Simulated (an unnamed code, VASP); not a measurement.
## Two plane-wave programs on W

```xyz
2
Lattice="2.8194 0.0000 0.0000 -1.4097 2.4417 0.0000 0.0000 0.0000 4.6041" Properties=species:S:1:pos:R:3 pbc="T T T"
W     0.0000    1.6278    1.1510
W     1.4097    0.8139    3.4531
```

Alike in both runs: task relaxation of cell and atoms; functional LDA; k mesh 13 × 13 × 7; occupations fermi-dirac, width 0.1 eV; no spin polarisation.

|  | VASP | unnamed code |
| --- | --- | --- |
| version | VASP 6.6.1 | unnamed code |
| potentials or method | VASP PAW LDA potentials, release 64 (W_sv), cutoff 600 eV | plane waves (420 eV) with PAW, scalar-relativistic |
| valence electrons in the cell | 28 | 28 |

The unnamed code gave:

```
relaxed volume (Å³/atom)                                     : 15.75
relaxed cell length with the largest relative difference (Å) : 2.737
```

**Question.** Estimate VASP's values.

**Answer.** Relaxed volume (Å³/atom): 15.85; relaxed cell length with the largest relative difference (Å): 2.743.

LDA's correlation is that of Perdew and Zunger in VASP and of Perdew and Wang (1992) in the unnamed code.

Spin-orbit coupling is off throughout.
